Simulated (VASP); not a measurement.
Write the native input for VASP 6.6.1 that does the following.

- Task: single point
- Functional: r2SCAN
- Potentials or basis: VASP PAW PBE potentials, release 64 (O, Hg, S)
- Cutoff: 520 eV
- k mesh: 4 × 4 × 4
- Occupations: fermi-dirac, width 0.02 eV
- Spin: no spin polarisation
- Dipole correction: no
- Further INCAR settings: ALGO = Normal; EDIFF = 1e-07; NBANDS = 46

Hg4S3O:

```
O Hg S
1.0
     5.68761    0.00000    0.00000
     0.00000    5.68761    0.00000
     0.00000    0.00000    5.68761
O Hg S
1 4 3
Direct
  0.00000 0.00000 0.00000
  0.76888 0.76888 0.76888
  0.23112 0.23112 0.76888
  0.23112 0.76888 0.23112
  0.76888 0.23112 0.23112
  0.50000 0.50000 0.00000
  0.50000 0.00000 0.50000
  0.00000 0.50000 0.50000
```

The input as run:

POSCAR

```
Hg4S3O
1.0
    5.6876082338      0.0000000000      0.0000000000
    0.0000000000      5.6876082338      0.0000000000
    0.0000000000      0.0000000000      5.6876082338
O Hg S
1 4 3
Direct
    0.0000000000      0.0000000000      0.0000000000
    0.7688820100      0.7688820100      0.7688820100
    0.2311179900      0.2311179900      0.7688820100
    0.2311179900      0.7688820100      0.2311179900
    0.7688820100      0.2311179900      0.2311179900
    0.5000000000      0.5000000000      0.0000000000
    0.5000000000      0.0000000000      0.5000000000
    0.0000000000      0.5000000000      0.5000000000
```

INCAR.step1

```
SYSTEM = Hg4S3O
PREC = Accurate
ENCUT = 520
ISMEAR = -1
SIGMA = 0.02
LREAL = .FALSE.
LASPH = .TRUE.
NELM = 100
NBANDS = 46
GGA = PE
ALGO = Normal
EDIFF = 1E-4
LWAVE = .TRUE.
LCHARG = .FALSE.
```

INCAR.step2

```
SYSTEM = Hg4S3O
PREC = Accurate
ENCUT = 520
EDIFF = 1E-7
ISMEAR = -1
SIGMA = 0.02
LREAL = .FALSE.
LASPH = .TRUE.
NELM = 100
ALGO = Normal
ISIF = 2
LWAVE = .FALSE.
LCHARG = .FALSE.
METAGGA = R2SCAN
LMIXTAU = .TRUE.
NBANDS = 46
ISTART = 1
```

KPOINTS

```
Automatic mesh
0
G
  4 4 4
  0 0 0
```

Potentials or basis: VASP PAW PBE potentials, release 64 (O, Hg, S).

Launch:

```console
$ cat potpaw_PBE.64/O/POTCAR potpaw_PBE.64/Hg/POTCAR potpaw_PBE.64/S/POTCAR > POTCAR
$ cp INCAR.step1 INCAR
$ mpirun -np 1 vasp_std > vasp.out
$ cp INCAR.step2 INCAR
$ mpirun -np 1 vasp_std > vasp.out
```

It gave:

| Quantity | Value |
| --- | --- |
| Pressure | 2.6 GPa |
| Largest force | 0.058 eV/Å |
| Band gap on the k mesh | zero (filled and empty bands touch) |

Caveat: semilocal functionals underestimate gaps, and a narrow one can read as zero; the PAW data sets were made with another functional, which shifts forces and pressure a little; spin-orbit coupling is left out, which moves the levels of the heavy elements.

Wall time 2.4 min on 1 thread of AMD EPYC 9R45 96-Core Processor (Zen 5) (shared host), peak memory 0.29 GiB.
